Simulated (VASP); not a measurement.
The system is Re.

```xyz
1
Lattice="2.5803 0.0000 0.0000 0.0000 2.5803 0.0000 0.0000 0.0000 2.5803" Properties=species:S:1:pos:R:3 pbc="T T T"
Re    0.0000    0.0000    0.0000
```

This isn't the form of Re at room conditions, which is hcp.

Base run:

| Quantity | Value |
| --- | --- |
| Program | VASP 6.6.1 |
| Functional | LDA |
| Potentials or basis | VASP PAW LDA potentials, release 64 (Re) |
| Cutoff | 520 eV |
| k mesh | 12 × 12 × 12 |
| Occupations | fermi-dirac, width 0.08 eV |
| Spin | no spin polarisation |

Its results: band gap on the k mesh zero (an odd number of electrons rules out a gap without spin polarisation); pressure -12.7 GPa.

**Question.** The run is repeated on the same cell with these changes: functional from LDA to PBEsol; potentials or basis from VASP PAW LDA potentials, release 64 (Re) to VASP PAW PBE potentials, release 64 (Re). What comes out?

**Answer.** Band gap on the k mesh zero (an odd number of electrons rules out a gap without spin polarisation); pressure -8.9 GPa.

Caveats: the cell stands under tension; spin-orbit coupling is left out, which moves the levels of the heavy elements; the PAW data sets were made with another functional, which shifts forces and pressure a little (at least some runs).

Of two timed runs behind this, the shorter took 9.7 s of wall time and the longer 17 s, on one MPI rank of Intel Xeon (Emerald Rapids) or Intel Xeon 8481C. Launch command: `mpirun -np 1 vasp_std > vasp.out`. The hosts were shared with other jobs.
